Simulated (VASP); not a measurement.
# TiNi in VASP: a series of runs, part 2 of 2

VASP 6.6.1. Earlier steps stand in the parts before.

**4. Single point, PBEsol, collinear spin, ferromagnetic start**

INCAR reads:

```
SYSTEM = TiNi
PREC = Accurate
ENCUT = 520
EDIFF = 1E-6
ISMEAR = -1
SIGMA = 0.1
LREAL = .False.
LASPH = .True.
NELM = 150
ALGO = Normal
ISIF = 2
LWAVE = .False.
LCHARG = .False.
ISPIN = 2
MAGMOM = 0 1
LORBIT = 11
LMAXMIX = 4
GGA = PS
NBANDS = 22
```

KPOINTS reads:

```
regular mesh
0
Gamma
  13 13 10
  0 0 0
```

POSCAR reads:

```
TiNi
1.0
    2.7358030000     -0.0068395075     -0.0068395075
   -0.0068395075      2.7358030000     -0.0068395075
   -0.0089535250     -0.0089535250      3.5814100000
Ti Ni
1 1
Direct
    0.5000000000      0.5000000000      0.5000000000
    0.0000000000      0.0000000000      0.0000000000
```

Potentials or basis: VASP PAW PBE potentials, release 64 (Ti_sv, Ni).

Started as:

```
$ cat potpaw_PBE.64/Ti_sv/POTCAR potpaw_PBE.64/Ni/POTCAR > POTCAR
$ mpirun -np 1 vasp_std > vasp.out
```

OUTCAR:

```text
SYSTEM = TiNi
   PREC = Accurate
   ENCUT = 520
   EDIFF = 1E-6
   ISMEAR = -1
   LREAL = .False.
   LASPH = .True.
   NELM = 150
   ISIF = 2
   ISPIN = 2
   LORBIT = 11
   GGA = PS

 ion  position               nearest neighbor table
   1  0.500  0.500  0.500-   2 2.62   2 2.62   2 2.64   2 2.64   2 2.64   2 2.64   2 2.64   2 2.64

   2  0.000  0.000  0.000-   1 2.62   1 2.62   1 2.64   1 2.64   1 2.64   1 2.64   1 2.64   1 2.64

  LATTYP: Found a base centered monoclinic cell.
 ALAT       =     3.8593614242
 B/A-ratio  =     1.0050062185
 C/A-ratio  =     1.3594180962
 COS(beta)  =    -0.7307759196

  Lattice vectors:

 A1 = (  -2.7358030000,   0.0068395075,   0.0068395075)
 A2 = (   0.0068395075,  -2.7358030000,   0.0068395075)
 A3 = (   2.7200099675,   2.7200099675,   3.5677309850)

Analysis of symmetry for initial positions (statically):
=====================================================================
 Subroutine PRICEL returns:
 Original cell was already a primitive cell.

 Routine SETGRP: Setting up the symmetry group for a
 base centered monoclinic supercell.

 Subroutine GETGRP returns: Found  4 space group operations
 (whereof  4 operations were pure point group operations)
 out of a pool of  4 trial point group operations.

The static configuration has the point symmetry C_2h.

Analysis of symmetry for dynamics (positions and initial velocities):
=====================================================================
 Subroutine PRICEL returns:
 Original cell was already a primitive cell.

 Routine SETGRP: Setting up the symmetry group for a
 base centered monoclinic supercell.

 Subroutine GETGRP returns: Found  4 space group operations
 (whereof  4 operations were pure point group operations)
 out of a pool of  4 trial point group operations.

The dynamic configuration has the point symmetry C_2h.

Analysis of structural, dynamic, and magnetic symmetry:
=====================================================================
 Subroutine PRICEL returns:
 Original cell was already a primitive cell.

 Routine SETGRP: Setting up the symmetry group for a
 base centered monoclinic supercell.

 Subroutine GETGRP returns: Found  4 space group operations
 (whereof  4 operations were pure point group operations)
 out of a pool of  4 trial point group operations.

The overall configuration has the point symmetry C_2h.

 Subroutine INISYM returns: Found  4 space group operations
 (whereof  4 operations are pure point group operations),
 and found     1 'primitive' translations

----------------------------------------------------------------------------------------

                                     Primitive cell

  volume of cell :      26.8050

  direct lattice vectors                    reciprocal lattice vectors
     2.735803000 -0.006839507 -0.006839507     0.365527975  0.000916110  0.000916110
    -0.006839507  2.735803000 -0.006839507     0.000916110  0.365527975  0.000916110
    -0.008953525 -0.008953525  3.581410000     0.000699807  0.000699807  0.279223136

  length of vectors
     2.735820099  2.735820099  3.581432384     0.365530271  0.365530271  0.279224890

  position of ions in fractional coordinates (direct lattice)
     0.500000000  0.500000000  0.500000000
[... 70 lines left out ...]
   ISTART =      0    job   : 0-new  1-cont  2-samecut
   ICHARG =      2    charge: 1-file 2-atom 10-const
   ISPIN  =      2    spin polarized calculation?
   LNONCOLLINEAR =      F non collinear calculations
   LSORBIT =      F    spin-orbit coupling
   LASPH  =      T    aspherical Exc in radial PAW
   ENCUT  =  520.0 eV  38.22 Ry    6.18 a.u.   5.09  5.09  6.66*2*pi/ulx,y,z
   NELM   =    150;   NELMIN=  2; NELMDL= -5     # of ELM steps
   EDIFF  = 0.1E-05   stopping-criterion for ELM
   LREAL  =      F    real-space projection
   EDIFFG = 0.1E-04   stopping-criterion for IOM
   NSW    =      0    number of steps for IOM
   IBRION =     -1    ionic relax: 0-MD 1-quasi-New 2-CG
   NFREE  =      0    steps in history (QN), initial steepest desc. (CG)
   ISIF   =      2    stress and relaxation
   ISYM   =      2    0-nonsym 1-usesym 2-fastsym
   POTIM  = 0.5000    time-step for ionic-motion
   TEBEG  =    0.0;   TEEND  =   0.0 temperature during run
   PSTRESS=    0.0 pullay stress
   NELECT =      22.0000    total number of electrons
   NUPDOWN=      -1.0000    fix difference up-down
   EMIN   =  10.00;   EMAX   =-10.00  energy-range for DOS
   EFERMI =   0.00;   METHOD = LEGACY
   ISMEAR =    -1;   SIGMA  =   0.10  broadening in eV -4-tet -1-fermi 0-gaus
   EFERMI_NEDOS =   21; number of points for ismear=-14 and -15
   IALGO  =     38    algorithm
   IMIX   =      4    mixing-type and parameters
     AMIX     =   0.40;   BMIX     =  1.00
     AMIX_MAG =   1.60;   BMIX_MAG =  1.00
  volume/ion in A,a.u.               =      13.40        90.44
  Fermi-wavevector in a.u.,A,eV,Ry     =   1.532771  2.896517 31.965341  2.349386
  Thomas-Fermi vector in A             =   2.639931
   LORBIT       =     11    0 simple, 1 ext, 2 COOP (PROOUT), +10 PAW based schemes
   GGA     = PS    functional components
   LHFCALC =     F    Hartree Fock is set to
   AEXX    =    0.0000 exact exchange contribution
   IVDW    =     0    specifies the selected vdW correction
   LEPSILON=     F    determine dielectric tensor
   LRPA    =     F    only Hartree local field effects (RPA)
 spin polarized calculation
  energy-cutoff  :      520.00
  volume of cell :       26.80
 maximum number of plane-waves:       736
   NGX = 11   NGY = 11   NGZ = 13

 number of electron      22.0000032 magnetization      -0.0026556

 number of electron      22.0000032 magnetization       0.0000387

 Free energy of the ion-electron system (eV)
  ---------------------------------------------------
  ext. energy  EPLUGINS =         0.00000000
  ---------------------------------------------------
  free energy    TOTEN  =       -15.18700040 eV

  energy without entropy =      -15.09902800  energy(sigma->0) =      -15.14301420

 E-fermi :   9.2001     XC(G=0): -12.6286

 val. band max:        9.1978026281   @ k =  -0.2308  -0.0000   0.3000
 cond. band min:       9.2032504767   @ k =   0.1538   0.0769   0.2000
 fundamental gap:      0.0054478486
 Fermi energy:         9.2001023514

 spin component 1

 k-point     1 :       0.0000    0.0000    0.0000
  band No.  band energies     occupation
      1     -47.4191      1.00000
      2     -23.7670      1.00000
      3     -23.4214      1.00000
      4     -23.4188      1.00000
      5       1.5792      1.00000
      6       5.3050      1.00000
[... 589 lines left out ...]
     21      24.7944      0.00000
     22      25.3402      0.00000

 [... further k-points ...]

 spin component 2

 k-point     1 :       0.0000    0.0000    0.0000
  band No.  band energies     occupation
      1     -47.4191      1.00000
      2     -23.7669      1.00000
      3     -23.4213      1.00000
      4     -23.4188      1.00000
      5       1.5792      1.00000
      6       5.3050      1.00000
[... 589 lines left out ...]
     21      24.7944      0.00000
     22      25.3402      0.00000

 [... further k-points ...]

------------------------ aborting loop because EDIFF is reached ----------------------------------------

  FORCE on cell =-STRESS in cart. coord.  units (eV):
  Direction    XX          YY          ZZ          XY          YZ          ZX
  --------------------------------------------------------------------------------------
  -------------------------------------------------------------------------------------
  Total       -0.8919243     -0.8919243     -1.3406267      0.0275484      0.0583884      0.0583884
  in kB      -53.3117644    -53.3117644    -80.1314342      1.6466148      3.4899682      3.4899686
  external PRESSURE =     -62.2516543 kB  Pullay stress =       0.0000000 kB

 VOLUME and BASIS-vectors are now :
 -----------------------------------------------------------------------------
  energy-cutoff  :      520.00
  volume of cell :       26.80
      direct lattice vectors                 reciprocal lattice vectors
     2.735803000 -0.006839507 -0.006839507     0.365527975  0.000916110  0.000916110
    -0.006839507  2.735803000 -0.006839507     0.000916110  0.365527975  0.000916110
    -0.008953525 -0.008953525  3.581410000     0.000699807  0.000699807  0.279223136

 POSITION                                       TOTAL-FORCE (eV/Angst)
 -----------------------------------------------------------------------------------
      1.36000      1.36000      1.78387         0.000000     -0.000000      0.000000
      0.00000      0.00000      0.00000        -0.000000      0.000000      0.000000
 -----------------------------------------------------------------------------------
    total drift:                                0.000000      0.000000      0.000000

  FREE ENERGIE OF THE ION-ELECTRON SYSTEM (eV)
  ---------------------------------------------------
  free  energy   TOTEN  =       -15.1870003986 eV

  energy  without entropy=      -15.0990280004  energy(sigma->0) =      -15.14301420

 total charge

# of ion       s       p       d       tot
------------------------------------------
    1        2.247   6.147   1.917  10.311
    2        0.549   0.482   8.304   9.334
--------------------------------------------------
tot          2.796   6.628  10.220  19.645

 magnetization (x)

# of ion       s       p       d       tot
------------------------------------------
    1       -0.000   0.000   0.000   0.000
    2        0.000   0.000   0.000   0.000
--------------------------------------------------
tot         -0.000   0.000   0.000   0.000
```

OSZICAR:

```text
N       E                     dE             d eps       ncg     rms          rms(c)
DAV:   1     0.178147708107E+03    0.17815E+03   -0.10174E+04 42590   0.127E+03
DAV:   2    -0.171785274790E+01   -0.17987E+03   -0.17154E+03 41334   0.317E+02
DAV:   3    -0.171804667837E+02   -0.15463E+02   -0.15012E+02 61574   0.890E+01
DAV:   4    -0.177455505998E+02   -0.56508E+00   -0.56278E+00 43628   0.148E+01
DAV:   5    -0.177607979222E+02   -0.15247E-01   -0.15245E-01 48468   0.235E+00    0.158E+01
DAV:   6    -0.186810809528E+02   -0.92028E+00   -0.31034E+01 46492   0.686E+01    0.170E+01
DAV:   7    -0.154822422882E+02    0.31988E+01   -0.11422E+01 49978   0.426E+01    0.762E+00
DAV:   8    -0.152318686944E+02    0.25037E+00   -0.24253E+00 54258   0.145E+01    0.248E+00
DAV:   9    -0.151947633223E+02    0.37105E-01   -0.38337E-01 53988   0.631E+00    0.186E+00
DAV:  10    -0.151869509108E+02    0.78124E-02   -0.98535E-02 51868   0.322E+00    0.495E-01
DAV:  11    -0.151871134795E+02   -0.16257E-03   -0.25073E-03 46844   0.509E-01    0.234E-01
DAV:  12    -0.151869904635E+02    0.12302E-03   -0.16488E-03 51922   0.396E-01    0.441E-02
DAV:  13    -0.151870076894E+02   -0.17226E-04   -0.13109E-04 47130   0.875E-02    0.206E-02
DAV:  14    -0.151870036044E+02    0.40850E-05   -0.95079E-06 48386   0.268E-02    0.147E-02
DAV:  15    -0.151870009849E+02    0.26195E-05   -0.21622E-06 34362   0.138E-02    0.964E-03
DAV:  16    -0.151870003986E+02    0.58630E-06   -0.77517E-07 21960   0.827E-03
   1 F= -.15187000E+02 E0= -.15143014E+02  d E =-.879724E-01  mag=    -0.0000
```

stdout:

```text
POSCAR found type information on POSCAR TiNi
 POSCAR found :  2 types and       2 ions
 scaLAPACK will be used
 -----------------------------------------------------------------------------
|                                                                             |
|                                                                             |
|     You enforced a specific xc type in the INCAR file but a different       |
|     I HOPE YOU KNOW WHAT YOU ARE DOING!                                     |
|                                                                             |
 -----------------------------------------------------------------------------

 LDA part: xc-table for (Slater+PW92), standard interpolation
 POSCAR, INCAR and KPOINTS ok, starting setup
 FFT: planning ... GRIDC
 FFT: planning ... GRID_SOFT
 FFT: planning ... GRID
 WAVECAR not read
 entering main loop
```

Run time: 8 min. Hardware: 1 thread of Intel Xeon Platinum 8488C (Sapphire Rapids), shared host; peak memory 0.48 GiB.

Results:

- Free energy: -15.1870 eV
- Pressure: -6.2 GPa
- Band gap on the k mesh: zero (filled and empty bands overlap)
- Net moment: 0.00 μB per cell
- Valence electrons inside the program's atomic spheres: Ti 10.31; Ni 9.33

Caveat: the cell stands under tension; the PAW data sets were made with another functional, which shifts forces and pressure a little.

**5. Summary**

| cell | gap on the mesh (eV) | pressure (GPa) | moment (μB) |
| --- | --- | --- | --- |
| a = 2.736, b = 2.736, c = 3.581 Å, 2 atoms | none | -6.2 | 0.00 |
| a = 2.736, b = 2.736, c = 3.581 Å, angles 89.4°, 2 atoms | none | -6.2 | 0.00 |
| a = 2.736, b = 2.736, c = 3.581 Å, angles 90.3°, 2 atoms | none | -6.2 | 0.00 |

Alike in all rows: task single point; level PBEsol; potentials or basis VASP PAW PBE potentials, release 64 (Ti_sv, Ni); spin collinear, ferromagnetic start; k mesh 13 × 13 × 10; cutoff (eV) 520; smearing fermi-dirac 0.1 eV.

Caveats: the cell stands under tension; the PAW data sets were made with another functional, which shifts forces and pressure a little.

Total energies depend on the potentials used, so only differences within one code and one set of settings carry meaning.
